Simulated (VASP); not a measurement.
TePt:

```
Pt Te
1.0
     3.55919    0.00000    0.00000
     0.00000    3.55919    0.00000
     0.00000    0.00000    3.55919
Pt Te
1 1
Direct
  0.00000 0.00000 0.00000
  0.50000 0.50000 0.50000
```

Base run:

- Program: VASP 6.6.1
- Functional: r2SCAN
- Potentials or basis: VASP PAW PBE potentials, release 64 (Pt, Te)
- Cutoff: 550 eV
- k mesh: 8 × 8 × 8
- Occupations: fermi-dirac, width 0.05 eV
- Spin: no spin polarisation
- Hubbard terms: Pt d U = 2.0 eV

Its results: band gap on the k mesh zero (bands 8 and 9 overlap by 3.24 eV); pressure -11.8 GPa.

Problem. After a change of settings the same cell gave: band gap on the k mesh zero (bands 8 and 9 overlap by 3.04 eV); pressure -12.7 GPa. Which change was it?
A. functional from r2SCAN to PBE; cutoff from 550 eV to 500 eV; hubbard terms from Pt d U = 2.0 eV to none
B. hubbard terms from Pt d U = 2.0 eV to Pt d U = 8.0 eV
C. hubbard terms from Pt d U = 2.0 eV to Pt d U = 5.0 eV

Solution. C.

Caveats: the cell stands under tension; the PAW data sets were made with another functional, which shifts forces and pressure a little; spin-orbit coupling is left out, which moves the levels of the heavy elements; U without spin polarisation on a metal has little footing; the U is typed as a test and isn't derived for this compound.

Wall-clock times with 2 atoms in the input: PBE single point, 18 s; r2SCAN+U single point (3 runs), 57 to 86 s each. They ran on one MPI rank of Intel Xeon 8481C. Launch command: `mpirun -np 1 vasp_std > vasp.out`. This isn't a like-for-like benchmark. The hosts were shared with other jobs, which can slow a run.
